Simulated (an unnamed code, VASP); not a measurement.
## WSeS: VASP beside the unnamed code

Contents of INCAR:

```
ALGO = Normal
DIPOL = 0.5 0.5 0.621
EDIFF = 1E-6
ENCUT = 400
GGA = PS
GGA_COMPAT = False
IDIPOL = 3
ISIF = 2
ISMEAR = 0
IVDW = 13
LASPH = True
LCHARG = False
LDIPOL = True
LREAL = False
LWAVE = False
NBANDS = 20
NELM = 120
NELMDL = -8
PREC = Accurate
SIGMA = 0.04
```

Contents of KPOINTS:

```
k-points
0
Gamma
  12 12 1
```

POSCAR

```
WSeS
1.0
    3.2376258951      0.0000000000      0.0000000000
   -1.6188129476      2.8038662731      0.0000000000
    0.0000000000      0.0000000000     24.5200000000
S W Se
1 1 1
Direct
    0.3333333333      0.6666666667      0.5570062366
    0.6666666667      0.3333333333      0.6189133671
    0.3333333333      0.6666666667      0.6879400271
```

Input for the unnamed code:

```yaml
crystal:
  lattice:
    - [3.237625864, 0.0, 0.0]
    - [-1.618812932, 2.8038662462, 0.0]
    - [0.0, 0.0, 24.52]
  atoms:
    - { symbol: S, position: [0.3333333333, 0.6666666667, 0.557006236] }
    - { symbol: W, position: [0.6666666667, 0.3333333333, 0.6189133672] }
    - { symbol: Se, position: [0.3333333333, 0.6666666667, 0.6879400278] }
basis:
  ecutwfc: 420
kpoints:
  mp_grid: { grid: [12, 12, 1] }
hamiltonian:
  xc: pbesol
  dispersion: d4
  pseudopotentials: { kind: paw, paw: { folder: soft_1 } }
scf:
  occupations: { method: gaussian, width: 0.04 }
  n_extra_bands: 7
  max_iter: 160
output:
  forces: true
  eigenvalues: true
efield:
  axis: 3
  dipole_correction: true
```

Alike in both runs: task single point; functional PBEsol; dispersion D4; k mesh 12 × 12 × 1; occupations gaussian, width 0.04 eV; no spin polarisation.

|  | VASP | unnamed code |
| --- | --- | --- |
| version | VASP 6.6.1 | unnamed code |
| potentials or method | VASP PAW PBE potentials, release 64 (S, W_sv, Se), cutoff 400 eV | scalar-relativistic, plane waves, PAW |
| valence electrons in the cell | 26 | 36 |

|  | VASP | unnamed code | unnamed code less VASP |
| --- | --- | --- | --- |
| gap on the k mesh at the Fermi level (eV) | 1.69 | 1.69 | +0.001 |
| least direct gap on the mesh (eV) | 1.69 | 1.69 | +0.001 |
| rms of the force components (eV/Å) | 0.027 | 0.016 | -0.0109 |

VASP's potentials were made for PBE, not for PBEsol, and the unnamed code warns of the same on its side. Atom by atom the forces differ by 0.024 eV/Å (rms over components). VASP's potentials hold 26 valence electrons a cell and the unnamed code's 36, so a difference there can come from the potentials and not from the codes.

Neither program's run includes spin-orbit coupling.

Cost of the runs:

|  | VASP | unnamed code |
| --- | --- | --- |
| wall time | not given | 6.6 s |
| run on | 1 core | 2 threads |
| processor | Intel Xeon 8259CL | Intel Xeon Platinum 8375C (Ice Lake) |
| launch command | `mpirun -np 1 vasp_std > vasp.out` | `dft run input.yaml --threads 2 --pin off --max-ram 5120MiB --backend cpu --events-out ev --progress --plain --runs-dir out` |

Each time is that of a single run on a host shared with other jobs, which can slow it. A run may also have computed things that aren't shown. The unnamed code was a development build.
